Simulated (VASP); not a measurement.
The system is MnS.

```
CELL_PARAMETERS angstrom
0.00000 2.87626 2.87626
2.87626 0.00000 2.87626
2.87626 2.87626 0.00000
ATOMIC_POSITIONS crystal
Mn 0.00000 0.00000 0.00000
S 0.75000 0.75000 0.75000
```

Base run:

- Program: VASP 6.6.1
- Functional: PBEsol
- Potentials or basis: VASP PAW PBE potentials, release 64 (Mn_pv, S)
- Cutoff: 520 eV
- k mesh: 16 × 16 × 16
- Occupations: gaussian, width 0.15 eV
- Spin: collinear spin, ferromagnetic start
- Starting moments: [3.5, 0.0] μB
- Fixed moment: 3.5 μB

Its results: pressure -14.5 GPa; site moments Mn +3.42; S -0.10 μB.

Question: The run is repeated on the same cell with these changes: fixed moment from 3.5 μB to 1.75 μB; moments at the start from [3.5, 0.0] to [1.75, 0.0]. What comes out?

Answer: Pressure -21.1 GPa; site moments Mn +1.85; S -0.12 μB.

Caveats: the cell stands under tension; the PAW data sets were made with another functional, which shifts forces and pressure a little; the total moment is fixed, so each spin has its own Fermi level and the state may be an excited one; a cell with one magnetic atom can't hold antiferromagnetic order, which such compounds often take.

Run times: two timed runs behind this (PBEsol single point; inputs of 2 atoms) took 1.8 min of wall time each, on one MPI rank of Intel Xeon 6975P-C (Granite Rapids). Launch command: `mpirun -np 1 vasp_std > vasp.out`. The hosts were shared with other jobs, which can slow a run.
